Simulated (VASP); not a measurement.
Here is a VASP 6.6.1 calculation.

The input INCAR:

```
PREC = Accurate
ENCUT = 520
EDIFF = 1E-6
ISMEAR = -1
SIGMA = 0.02
LREAL = False
LASPH = True
NELM = 100
ALGO = Normal
ISIF = 2
LWAVE = False
LCHARG = False
NBANDS = 26
```

File KPOINTS:

```
Automatic mesh
0
Gamma
  12 12 4
```

The input POSCAR:

```
C
1.0
    2.4898258373      0.0000000000      0.0000000000
   -1.2449129187      2.1562524261      0.0000000000
    0.0000000000      0.0000000000      8.2147665965
C
8
Direct
    0.0000000000      0.0000000000      0.0008159549
    0.3333333333      0.6666666667      0.2492930283
    0.0000000000      0.0000000000      0.5008159549
    0.6666666667      0.3333333333      0.7492930283
    0.0000000000      0.0000000000      0.1866840451
    0.3333333333      0.6666666667      0.4382069717
    0.0000000000      0.0000000000      0.6866840451
    0.6666666667      0.3333333333      0.9382069717
```

Potentials or basis: VASP PAW LDA potentials, release 64 (C).

Launch:

```sh
$ cat potpaw_LDA.64/C/POTCAR > POTCAR
$ mpirun -np 1 vasp_std > vasp.out
```

(1) Estimate the largest force.

(2) What does it give for the pressure?

(3) What does it give for the band gap on the k mesh?

## Answers

(1) 0.005 eV/Å.

(2) 1.6 GPa.

(3) 4.58 eV (least direct gap 5.32 eV).

Time and hardware: the LDA single point behind this (8 atoms in its input) took 40 s on one MPI rank of Intel Xeon Platinum 8259CL (Skylake/Cascade Lake). The host was shared with other jobs, which can slow a run.
